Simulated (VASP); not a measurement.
A run of VASP 6.6.1:

The input INCAR:

```
PREC     = Accurate       # precision mode
ENCUT    = 500            # plane-wave cutoff, eV
EDIFF    = 1E-7           # SCF threshold, eV
ISMEAR   = 0              # smearing method
SIGMA    = 0.1            # smearing width, eV
LREAL    = False          # projectors in reciprocal space
LASPH    = True           # aspherical terms in the spheres
NELM     = 120            # most SCF steps
ALGO     = Normal         # electronic algorithm
ISIF     = 3              # what is computed and relaxed
LWAVE    = False          # write WAVECAR
LCHARG   = False          # write CHGCAR
GGA      = PE             # functional
IBRION   = 2              # ionic algorithm
NSW      = 80             # ionic steps
EDIFFG   = -0.03          # ionic threshold
GGA_COMPAT= False        
NELMIN   = 4
```

File KPOINTS:

```
regular mesh
0
Gamma
  4 4 4
```

File POSCAR:

```
ZnBi3
1.0
    5.3200000000      0.0000000000      0.0000000000
    0.0000000000      5.3200000000      0.0000000000
    0.0000000000      0.0000000000      5.3200000000
Zn Bi
1 3
Direct
    0.0000000000      0.0000000000      0.0000000000
    0.5000000000      0.0000000000      0.0000000000
    0.0000000000      0.0000000000      0.5000000000
    0.0000000000      0.5000000000      0.0000000000
```

Potentials or basis: VASP PAW PBE potentials, release 64 (Zn, Bi_d).

The run is started by

```sh
$ cat potpaw_PBE.64/Zn/POTCAR potpaw_PBE.64/Bi_d/POTCAR > POTCAR
$ mpirun -np 1 vasp_std > vasp.out
```

Hardware: 1 thread of Intel Xeon 8481C, with other jobs on the host.

Question: How long does it take, and how much memory?

Answer: Run time: 110 s on 1 thread of Intel Xeon 8481C (shared host), peak memory 0.26 GiB. Counts: scf iterations 40, k points 10, ion steps 3.
